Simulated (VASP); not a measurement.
# GaB3 (Pm-3m) in VASP: single point with PBE

Aim: the single point of GaB3 with PBE.

All numbers are computed with VASP 6.6.1; they aren't measurements. Logs are shortened: lines on timing, memory, paths and dates and some standing lists are left out, and cuts for length are marked.

## (1) The cell of the first run

Symmetry: Pm-3m, No. 221, cubic system. Conventional cell: a = 3.281 Å, b = 3.281 Å, c = 3.281 Å, α = 90.00°, β = 90.00°, γ = 90.00°. Within 3.1 Å of Ga (site symmetry m-3m) lie 12 B at 2.32 Å. B (site symmetry 4/mmm) has 4 Ga at 2.32 Å and 8 B at 2.32 Å within 3.1 Å.

## (2) Single point, PBE

INCAR reads:

```
SYSTEM = GaB3
  ALGO = Normal
  EDIFF = 1E-6
  ENCUT = 500
  GGA = PE
  GGA_COMPAT = .False.
  ISIF = 2
  ISMEAR = 0
  LASPH = .True.
  LCHARG = .True.
  LELF = .True.
  LREAL = .False.
  LVHAR = .True.
  LWAVE = .False.
  NBANDS = 19
  NELM = 120
  PREC = Accurate
  SIGMA = 0.1
```

KPOINTS reads:

```
k-points
0
Gamma
  21 21 21
  0 0 0
```

POSCAR reads:

```
GaB3
1.0
    3.2806892549      0.0000000000      0.0000000000
    0.0000000000      3.2806892549      0.0000000000
    0.0000000000      0.0000000000      3.2806892549
Ga B
1 3
Direct
    0.0000000000      0.0000000000      0.0000000000
    0.0000000000      0.5000000000      0.5000000000
    0.5000000000      0.0000000000      0.5000000000
    0.5000000000      0.5000000000      0.0000000000
```

Potentials or basis: VASP PAW PBE potentials, release 64 (Ga_d, B).

Run with:

```sh
cat potpaw_PBE.64/Ga_d/POTCAR potpaw_PBE.64/B/POTCAR > POTCAR
mpirun -np 1 vasp_std > vasp.out
```

OUTCAR:

```text
SYSTEM = GaB3
   EDIFF = 1E-6
   ENCUT = 500
   GGA = PE
   ISIF = 2
   ISMEAR = 0
   LASPH = .True.
   LREAL = .False.
   NELM = 120
   PREC = Accurate

 ion  position               nearest neighbor table
   1  0.000  0.000  0.000-   2 2.32   3 2.32   4 2.32   2 2.32   3 2.32   2 2.32   4 2.32   2 2.32
                             3 2.32   4 2.32   3 2.32   4 2.32
   2  0.000  0.500  0.500-   1 2.32   1 2.32   1 2.32   1 2.32
   3  0.500  0.000  0.500-   1 2.32   1 2.32   1 2.32   1 2.32
   4  0.500  0.500  0.000-   1 2.32   1 2.32   1 2.32   1 2.32

  LATTYP: Found a simple cubic cell.
 ALAT       =     3.2806892549

  Lattice vectors:

 A1 = (   3.2806892549,   0.0000000000,   0.0000000000)
 A2 = (   0.0000000000,   3.2806892549,   0.0000000000)
 A3 = (   0.0000000000,   0.0000000000,   3.2806892549)

Analysis of symmetry for initial positions (statically):
=====================================================================
 Subroutine PRICEL returns:
 Original cell was already a primitive cell.

 Routine SETGRP: Setting up the symmetry group for a
 simple cubic supercell.

 Subroutine GETGRP returns: Found 48 space group operations
 (whereof 48 operations were pure point group operations)
 out of a pool of 48 trial point group operations.

The static configuration has the point symmetry O_h .

Analysis of symmetry for dynamics (positions and initial velocities):
=====================================================================
 Subroutine PRICEL returns:
 Original cell was already a primitive cell.

 Routine SETGRP: Setting up the symmetry group for a
 simple cubic supercell.

 Subroutine GETGRP returns: Found 48 space group operations
 (whereof 48 operations were pure point group operations)
 out of a pool of 48 trial point group operations.

The dynamic configuration has the point symmetry O_h .

 Subroutine INISYM returns: Found 48 space group operations
 (whereof 48 operations are pure point group operations),
 and found     1 'primitive' translations

----------------------------------------------------------------------------------------

                                     Primitive cell

  volume of cell :      35.3098

  direct lattice vectors                    reciprocal lattice vectors
     3.280689255  0.000000000  0.000000000     0.304813996  0.000000000  0.000000000
     0.000000000  3.280689255  0.000000000     0.000000000  0.304813996  0.000000000
     0.000000000  0.000000000  3.280689255     0.000000000  0.000000000  0.304813996

  length of vectors
     3.280689255  3.280689255  3.280689255     0.304813996  0.304813996  0.304813996

  position of ions in fractional coordinates (direct lattice)
     0.000000000  0.000000000  0.000000000
     0.000000000  0.500000000  0.500000000
     0.500000000  0.000000000  0.500000000
     0.500000000  0.500000000  0.000000000

  ion indices of the primitive-cell ions
   primitive index   ion index
                 1           1
                 2           2
                 3           3
                 4           4

----------------------------------------------------------------------------------------

 KPOINTS: k-points

Automatic generation of k-mesh.
 Grid dimensions read from file:
 generate k-points for:   21   21   21

 Generating k-lattice:

  Cartesian coordinates                     Fractional coordinates (reciprocal lattice)
     0.014514952  0.000000000  0.000000000     0.047619048  0.000000000  0.000000000
     0.000000000  0.014514952  0.000000000     0.000000000  0.047619048  0.000000000
     0.000000000  0.000000000  0.014514952     0.000000000  0.000000000  0.047619048

  Length of vectors
     0.014514952  0.014514952  0.014514952

  Shift w.r.t. Gamma in fractional coordinates (k-lattice)
     0.000000000  0.000000000  0.000000000

 Subroutine IBZKPT returns following result:
 ===========================================

 Found    286 irreducible k-points:

 Following reciprocal coordinates:
            Coordinates               Weight
  0.000000  0.000000  0.000000      1.000000
  0.047619  0.000000  0.000000      6.000000
  0.095238  0.000000  0.000000      6.000000
  0.142857  0.000000  0.000000      6.000000
  0.190476  0.000000  0.000000      6.000000
  0.238095  0.000000  0.000000      6.000000
[... 16 lines left out ...]
  0.142857  0.095238  0.000000     24.000000
  0.190476  0.095238  0.000000     24.000000
 [... further k-points ...]
   k-points           NKPTS =    286   k-points in BZ     NKDIM =    286   number of bands    NBANDS=     19
   number of dos      NEDOS =    301   number of ions     NIONS =      4
   total plane-waves  NPLWV =  13824
   dimension x,y,z NGX =    24 NGY =   24 NGZ =   24
   dimension x,y,z NGXF=    48 NGYF=   48 NGZF=   48
   ions per type =               1   3
   NGX,Y,Z   is equivalent  to a cutoff of  12.16, 12.16, 12.16 a.u.
   NGXF,Y,Z  is equivalent  to a cutoff of  24.32, 24.32, 24.32 a.u.
 SYSTEM =  GaB3
   PREC   = accura    normal or accurate (medium, high low for compatibility)
   ISTART =      0    job   : 0-new  1-cont  2-samecut
   ICHARG =      2    charge: 1-file 2-atom 10-const
   ISPIN  =      1    spin polarized calculation?
   LNONCOLLINEAR =      F non collinear calculations
   LSORBIT =      F    spin-orbit coupling
   LASPH  =      T    aspherical Exc in radial PAW
   ENCUT  =  500.0 eV  36.75 Ry    6.06 a.u.   5.98  5.98  5.98*2*pi/ulx,y,z
   NELM   =    120;   NELMIN=  2; NELMDL= -5     # of ELM steps
   EDIFF  = 0.1E-05   stopping-criterion for ELM
   LREAL  =      F    real-space projection
   EDIFFG = 0.1E-04   stopping-criterion for IOM
   NSW    =      0    number of steps for IOM
   IBRION =     -1    ionic relax: 0-MD 1-quasi-New 2-CG
   NFREE  =      0    steps in history (QN), initial steepest desc. (CG)
   ISIF   =      2    stress and relaxation
   ISYM   =      2    0-nonsym 1-usesym 2-fastsym
   POTIM  = 0.5000    time-step for ionic-motion
   TEBEG  =    0.0;   TEEND  =   0.0 temperature during run
   PSTRESS=    0.0 pullay stress
   NELECT =      22.0000    total number of electrons
   NUPDOWN=      -1.0000    fix difference up-down
   EMIN   =  10.00;   EMAX   =-10.00  energy-range for DOS
   EFERMI =   0.00;   METHOD = LEGACY
   ISMEAR =     0;   SIGMA  =   0.10  broadening in eV -4-tet -1-fermi 0-gaus
   EFERMI_NEDOS =   21; number of points for ismear=-14 and -15
   IALGO  =     38    algorithm
   IMIX   =      4    mixing-type and parameters
     AMIX     =   0.40;   BMIX     =  1.00
     AMIX_MAG =   1.60;   BMIX_MAG =  1.00
  volume/ion in A,a.u.               =       8.83        59.57
  Fermi-wavevector in a.u.,A,eV,Ry     =   1.398247  2.642304 26.600686  1.955095
  Thomas-Fermi vector in A             =   2.521424
   LORBIT       =      0    0 simple, 1 ext, 2 COOP (PROOUT), +10 PAW based schemes
   GGA     = PE    functional components
   LHFCALC =     F    Hartree Fock is set to
   AEXX    =    0.0000 exact exchange contribution
   IVDW    =     0    specifies the selected vdW correction
   LEPSILON=     F    determine dielectric tensor
   LRPA    =     F    only Hartree local field effects (RPA)
 non-spin polarized calculation
 Gauss-broadening in eV      SIGMA  =   0.10
  energy-cutoff  :      500.00
  volume of cell :       35.31
 maximum number of plane-waves:       922
 NGX is ok and might be reduce to    24

 number of electron      22.0000022 magnetization

 Free energy of the ion-electron system (eV)
  ---------------------------------------------------
  ext. energy  EPLUGINS =         0.00000000
  ---------------------------------------------------
  free energy    TOTEN  =       -16.47196875 eV

  energy without entropy =      -16.46510353  energy(sigma->0) =      -16.46853614

 E-fermi :   8.4723     XC(G=0): -12.4289

 val. band max:        8.4697997197   @ k =   0.1429   0.1429   0.0952
 cond. band min:       8.4749993147   @ k =   0.4762   0.4286   0.0000
 fundamental gap:      0.0051995949
 Fermi energy:         8.4722920903

 k-point     1 :       0.0000    0.0000    0.0000
  band No.  band energies     occupation
      1      -7.2820      2.00000
      2      -7.1079      2.00000
      3      -7.1079      2.00000
      4      -6.9110      2.00000
      5      -6.9110      2.00000
      6      -6.9110      2.00000
[... 11 lines left out ...]
     18      14.9193      0.00000
     19      21.7682      0.00000

 k-point     2 :       0.0476    0.0000    0.0000
  band No.  band energies     occupation
      1      -7.2540      2.00000
      2      -7.1076      2.00000
      3      -7.1049      2.00000
      4      -6.9135      2.00000
      5      -6.9135      2.00000
      6      -6.9108      2.00000
[... 11 lines left out ...]
     18      14.8368      0.00000
     19      21.8018      0.00000

 k-point     3 :       0.0952    0.0000    0.0000
  band No.  band energies     occupation
      1      -7.1753      2.00000
      2      -7.1068      2.00000
      3      -7.0909      2.00000
      4      -6.9207      2.00000
      5      -6.9207      2.00000
      6      -6.9104      2.00000
[... 11 lines left out ...]
     18      14.6420      0.00000
     19      21.8807      0.00000

 k-point     4 :       0.1429    0.0000    0.0000
  band No.  band energies     occupation
      1      -7.1122      2.00000
      2      -7.1056      2.00000
      3      -7.0001      2.00000
      4      -6.9320      2.00000
      5      -6.9320      2.00000
      6      -6.9098      2.00000
[... 407 lines left out ...]
     18      14.8864      0.00000
     19      21.7867      0.00000

 k-point    23 :       0.1429    0.0952    0.0000
  band No.  band energies     occupation
      1      -7.1035      2.00000
      2      -7.0837      2.00000
      3      -6.9769      2.00000
      4      -6.9315      2.00000
      5      -6.9189      2.00000
      6      -6.8706      2.00000
[... 11 lines left out ...]
     18      14.8119      0.00000
     19      21.5418      0.00000

 k-point    24 :       0.1905    0.0952    0.0000
  band No.  band energies     occupation
      1      -7.0996      2.00000
      2      -7.0754      2.00000
      3      -6.9722      2.00000
      4      -6.9455      2.00000
      5      -6.9181      2.00000
      6      -6.6858      2.00000
[... 11 lines left out ...]
     18      14.6369      0.00000
     19      21.0757      0.00000

 [... further k-points ...]

------------------------ aborting loop because EDIFF is reached ----------------------------------------

  FORCE on cell =-STRESS in cart. coord.  units (eV):
  Direction    XX          YY          ZZ          XY          YZ          ZX
  --------------------------------------------------------------------------------------
  -------------------------------------------------------------------------------------
  Total        0.0199697      0.0199697      0.0199697     -0.0000000     -0.0000000     -0.0000000
  in kB        0.9061241      0.9061241      0.9061241     -0.0000000     -0.0000000     -0.0000000
  external PRESSURE =       0.9061241 kB  Pullay stress =       0.0000000 kB

 VOLUME and BASIS-vectors are now :
 -----------------------------------------------------------------------------
  energy-cutoff  :      500.00
  volume of cell :       35.31
      direct lattice vectors                 reciprocal lattice vectors
     3.280689255  0.000000000  0.000000000     0.304813996  0.000000000  0.000000000
     0.000000000  3.280689255  0.000000000     0.000000000  0.304813996  0.000000000
     0.000000000  0.000000000  3.280689255     0.000000000  0.000000000  0.304813996

 POSITION                                       TOTAL-FORCE (eV/Angst)
 -----------------------------------------------------------------------------------
      0.00000      0.00000      0.00000         0.000000      0.000000      0.000000
      0.00000      1.64034      1.64034         0.000000      0.000000      0.000000
      1.64034      0.00000      1.64034         0.000000      0.000000      0.000000
      1.64034      1.64034      0.00000         0.000000      0.000000      0.000000
 -----------------------------------------------------------------------------------
    total drift:                                0.000000      0.000000      0.000000

  FREE ENERGIE OF THE ION-ELECTRON SYSTEM (eV)
  ---------------------------------------------------
  free  energy   TOTEN  =       -16.4719687517 eV

  energy  without entropy=      -16.4651035260  energy(sigma->0) =      -16.46853614
```

Wall time 86 s (1 thread of Intel Xeon Platinum 8259CL at 2.50GHz (Skylake/Cascade Lake), shared host); peak memory 0.27 GiB.

Results:

```yaml
Free_energy: -16.4720 eV
Pressure: 0.1 GPa
Band_gap_on_the_k_mesh: zero (bands 11 and 12 overlap by 6.32 eV)
```
